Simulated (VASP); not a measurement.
# Zn: single point with PBEsol

Zn:

```xyz
1
Lattice="-1.4995 1.5301 1.5607 1.4995 -1.5301 1.5607 1.4995 1.5301 -1.5607" Properties=species:S:1:pos:R:3 pbc="T T T"
Zn    0.0000    0.0000    0.0000
```

This cell differs from its parent crystal: normal strain along x -0.0200, normal strain along z +0.0200.

```
Program             : VASP 6.6.1
Task                : single point
Functional          : PBEsol
Potentials or basis : VASP PAW PBE potentials, release 64 (Zn)
Cutoff              : 520 eV
k mesh              : 20 × 20 × 20
Occupations         : gaussian, width 0.15 eV
Spin                : no spin polarisation
```

- Pressure: 0.3 GPa
- Band gap on the k mesh: zero (bands 6 and 7 overlap by 4.85 eV)

Stress tensor (GPa, compression positive):
```
-0.52  0.00  0.00
 0.00  0.24  0.00
 0.00  0.00  1.17
```

Levels at points of the mesh, in eV from the Fermi level:
```
           k point  band 2  band 3  band 4  band 5  band 6  band 7  band 8  band 9  band 10  band 11
(0.00, 0.00, 0.00)   -8.06   -8.01   -7.97   -7.48   -7.41   19.77   19.88   20.41    21.05    21.61
(0.50, 0.00, 0.00)   -8.31   -7.52   -7.42   -7.07   -3.16   -1.13   12.30   13.65    16.31    18.04
(0.00, 0.50, 0.00)   -8.36   -7.49   -7.38   -7.06   -3.04   -0.92   11.82   13.11    15.83    17.58
(0.50, 0.50, 0.00)   -8.41   -7.44   -7.37   -7.06   -2.92   -0.71   11.37   12.60    15.39    17.14
(0.50, 0.50, 0.50)   -8.66   -7.16   -7.15   -7.14    3.60    4.22    4.88    7.83     8.69     9.34
```

It took 2 min on 1 thread of Intel(R) Xeon(R) Platinum 8259CL CPU @ 2.50GHz (Skylake/Cascade Lake) (shared host), peak memory 0.29 GiB.

Caveat: the cell differs from its parent crystal (normal strain along x -0.0200, normal strain along z +0.0200); the PAW data sets were made with another functional, which shifts forces and pressure a little.
